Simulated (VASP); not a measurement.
The system is Y4I.

```
Y I
1.0
    -2.52037    2.52037    4.80137
     2.52037   -2.52037    4.80137
     2.52037    2.52037   -4.80137
Y I
4 1
Direct
  0.75561 0.75561 0.00000
  0.50000 0.00000 0.50000
  0.00000 0.50000 0.50000
  0.24439 0.24439 0.00000
  0.00000 0.00000 0.00000
```

The cell was generated, and may not be a known phase.

- Program: VASP 6.6.1
- Task: relaxation of cell and atoms
- Functional: PBE
- Potentials or basis: VASP PAW PBE potentials, release 64 (Y_sv, I)
- Cutoff: 600 eV
- k mesh: 6 × 6 × 6
- Occupations: gaussian, width 0.1 eV
- Spin: no spin polarisation

At the start: pressure 44.7 GPa; volume 24.40 Å³/atom.

Problem. Where does the relaxation end?

Solution. Over 17 steps the energy falls by 1503.3 meV/atom and the volume is 33.94 Å³/atom (+39.1 %); space group I4/mmm (No. 139, to 0.1 Å) before and after.

The path:
| step | energy change (eV) | largest force (eV/Å) | pressure (GPa) | volume (Å³) |
| --- | --- | --- | --- | --- |
| 1 | 0.0000 | 9.5958 | 44.73 | 122.00 |
| 2 | -3.0145 | 0.1925 | -6.83 | 284.02 |
| 3 | -6.8165 | 0.0978 | -1.15 | 182.43 |
| 4 | -6.8520 | 0.0493 | -0.38 | 178.99 |
| 5 | -6.8711 | 0.0559 | 1.04 | 173.43 |
| 6 | -6.8714 | 0.0308 | 0.72 | 174.57 |
| 7 | -7.0947 | 0.3462 | -1.36 | 180.19 |
| 8 | -7.1106 | 0.4781 | -1.86 | 181.94 |
| 9 | -7.2047 | 0.8416 | -0.05 | 173.65 |
| 10 | -7.2076 | 0.9402 | 0.40 | 171.90 |
| 11 | -7.2906 | 0.7158 | 0.75 | 169.42 |
| 12 | -7.3881 | 0.0950 | 2.23 | 162.11 |
| 13 | -7.4466 | 0.0268 | 1.38 | 164.56 |
| 14 | -7.5036 | 0.2118 | -0.13 | 170.36 |
| 15 | -7.5037 | 0.1981 | -0.08 | 170.12 |
| 16 | -7.5131 | 0.1141 | -0.03 | 169.91 |
| 17 | -7.5167 | 0.0142 | 0.04 | 169.69 |

Final structure:
```
CELL_PARAMETERS angstrom
-2.98269 2.98269 4.76837
2.98269 -2.98269 4.76837
2.98269 2.98269 -4.76837
ATOMIC_POSITIONS crystal
Y 0.68900 0.68900 0.00000
Y 0.50000 0.00000 0.50000
Y 0.00000 0.50000 0.50000
Y 0.31100 0.31100 0.00000
I 0.00000 0.00000 0.00000
```

Caveat: the volume moved by over 15 % at a fixed basis, so the end points are rough.

Timing: the PBE cell relaxation behind this (5 atoms in its input) took 32 min (wall time) on one MPI rank of Intel Xeon Platinum 8488C (Sapphire Rapids). The command was `mpirun -np 1 vasp_std > vasp.out`. The host was shared with other jobs, which can slow a run.
